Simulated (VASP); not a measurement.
## P: single point with PBEsol+D3(BJ)

System: P, a slab with vacuum.

```
P
1.0
     3.18068    0.00000    0.00000
     0.00000    4.43367    0.00000
     0.00000    0.00000   23.42633
P
4
Direct
  0.00000 0.55238 0.56666
  0.50000 0.94762 0.56666
  0.50000 0.08542 0.66828
  0.00000 0.41458 0.66828
```

```json
{
 "Program": "VASP 6.6.1",
 "Task": "single point",
 "Functional": "PBEsol",
 "Dispersion": "D3(BJ)",
 "Potentials or basis": "VASP PAW PBE potentials, release 64 (P)",
 "Cutoff": "400 eV",
 "k mesh": "12 × 9 × 1",
 "Occupations": "gaussian, width 0.04 eV",
 "Spin": "no spin polarisation"
}
```

```yaml
Largest_force: 2.786 eV/Å
Band_gap_on_the_k_mesh: zero (bands 10 and 11 overlap by 0.02 eV)
Dispersion_energy_per_atom: -0.176 eV
```

Forces in eV/Å, atoms in the order of the input:
```
P    0.000  2.526  1.176
P    0.000 -2.526  1.176
P    0.000 -0.650 -1.176
P    0.000  0.650 -1.176
```

Levels at points of the mesh, in eV from the Fermi level:
```tsv
k point	band 6	band 7	band 8	band 9	band 10	band 11	band 12	band 13	band 14	band 15
(0.00, 0.00, 0.00)	-4.60	-2.62	-2.49	-0.59	-0.27	0.00	2.40	4.03	4.23	4.33
(0.50, 0.00, 0.00)	-3.97	-2.51	-2.51	-1.97	-1.97	0.48	0.48	1.68	1.68	2.65
```

It took 5.1 min on 1 thread of Intel(R) Xeon(R) Processor (Emerald Rapids) (shared host), peak memory 0.38 GiB.

Caveat: the PAW data sets were made with another functional, which shifts forces and pressure a little.
